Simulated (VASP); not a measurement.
Here is a VASP 6.6.1 calculation.

The input INCAR:

```
SYSTEM = K3Rh
ALGO = Normal
EDIFF = 1E-6
ENCUT = 500
GGA = PS
GGA_COMPAT = .FALSE.
ISIF = 2
ISMEAR = -1
LASPH = .TRUE.
LCHARG = .FALSE.
LREAL = .FALSE.
LWAVE = .FALSE.
NBANDS = 29
NELM = 120
PREC = Accurate
SIGMA = 0.05
```

File KPOINTS:

```
k-points
0
G
  6 6 6
  0 0 0
```

Contents of POSCAR:

```
K3Rh
1.0
    0.0000000000      3.9741864075      3.9741864075
    3.9741864075      0.0000000000      3.9741864075
    3.9741864075      3.9741864075      0.0000000000
Rh K
1 3
Direct
    0.0000000000      0.0000000000      0.0000000000
    0.5000000000      0.5000000000      0.5000000000
    0.2500000000      0.2500000000      0.2500000000
    0.7500000000      0.7500000000      0.7500000000
```

Potentials or basis: VASP PAW PBE potentials, release 64 (Rh_pv, K_sv).

The run is started by

```bash
$ cat potpaw_PBE.64/Rh_pv/POTCAR potpaw_PBE.64/K_sv/POTCAR > POTCAR
$ mpirun -np 1 vasp_std > vasp.out
```

(1) Estimate the band gap on the k mesh.

(2) Predict the pressure.

Answers

(1) zero (bands 21 and 22 overlap by 0.03 eV).

(2) 0.1 GPa.

Caveat: the PAW data sets were made with another functional, which shifts forces and pressure a little.

The PBEsol single point behind this (4 atoms in its input) took 2 min of wall time on one MPI rank of Intel Xeon 8481C. The host was shared, so the time is rough.
